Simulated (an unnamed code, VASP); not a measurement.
PbO2 in VASP and in the unnamed code

File POSCAR:

```
PbO2
1.0
    5.0815933637      0.0000000000      0.0000000000
    0.0000000000      5.0815933637      0.0000000000
    0.0000000000      0.0000000000      3.4744553896
Pb O
2 4
Direct
    0.0000000000      0.0000000000      0.0000000000
    0.5000000000      0.5000000000      0.5000000000
    0.3072128140      0.3072128140      0.0000000000
    0.1927871860      0.8072128140      0.5000000000
    0.8072128140      0.1927871860      0.5000000000
    0.6927871860      0.6927871860      0.0000000000
```

INCAR.step1

```
SYSTEM = PbO2
PREC = Accurate
ENCUT = 520
ISMEAR = -1
SIGMA = 0.02
LREAL = .False.
LASPH = .True.
NELM = 100
NBANDS = 35
GGA = PE
ALGO = Normal
EDIFF = 1E-4
LWAVE = .True.
LCHARG = .False.
```

INCAR.step2

```
SYSTEM = PbO2
PREC = Accurate
ENCUT = 520
EDIFF = 1E-6
ISMEAR = -1
SIGMA = 0.02
LREAL = .False.
LASPH = .True.
NELM = 100
ALGO = Normal
ISIF = 2
LWAVE = .False.
LCHARG = .False.
METAGGA = R2SCAN
LMIXTAU = .True.
NBANDS = 35
ISTART = 1
```

KPOINTS

```
Automatic mesh
0
Gamma
  4 4 6
  0 0 0
```

Input for the unnamed code:

```yaml
crystal:
  lattice:
    - [5.0815933637, 0.0, 0.0]
    - [0.0, 5.0815933637, 0.0]
    - [0.0, 0.0, 3.4744553896]
  atoms:
    - { symbol: Pb, position: [0.0, 0.0, 0.0] }
    - { symbol: Pb, position: [0.5, 0.5, 0.5] }
    - { symbol: O, position: [0.307212814, 0.307212814, 0.0] }
    - { symbol: O, position: [0.192787186, 0.807212814, 0.5] }
    - { symbol: O, position: [0.807212814, 0.192787186, 0.5] }
    - { symbol: O, position: [0.692787186, 0.692787186, 0.0] }
kpoints:
  mp_grid: { grid: [4, 4, 6] }
hamiltonian:
  xc: r2scan
scf:
  occupations: { method: fermi_dirac, width: 0.02 }
  n_extra_bands: 5
output:
  forces: true
  stress: true
  eigenvalues: true
```

Alike in both runs: task single point; functional r2SCAN; k mesh 4 × 4 × 6; occupations fermi-dirac, width 0.02 eV; no spin polarisation.

|  | VASP | unnamed code |
| --- | --- | --- |
| version | VASP 6.6.1 | unnamed code |
| potentials or method | VASP PAW PBE potentials, release 64 (Pb_d, O) | plane waves, PAW |
| plane-wave cutoff (eV) | 520 | 500 |
| valence electrons in the cell | 52 | 52 |

```csv
,VASP,unnamed code,unnamed code less VASP
pressure (GPa),-6.9,-7.6,-0.73
"traceless stress, the component that is largest in VASP (GPa)",-1.37,-1.60,-0.234
rms of the force components (eV/Å),0.055,0.062,+0.0062
```

VASP's potentials were made for PBE, not for r2SCAN. Atom by atom the forces differ by 0.006 eV/Å (rms over components).

Neither program's run includes spin-orbit coupling.

How long it took:

- unnamed code: 10 s of wall time on 2 threads of an Arm Neoverse N1, started by `dft run input.yaml --threads 2 --pin off --max-ram 3686MiB --backend cpu --events-out ev --progress --plain --runs-dir out`.

Each time is that of a single run on a shared host, so it is rough. A time includes anything else that the run computed. The unnamed code was a development build.
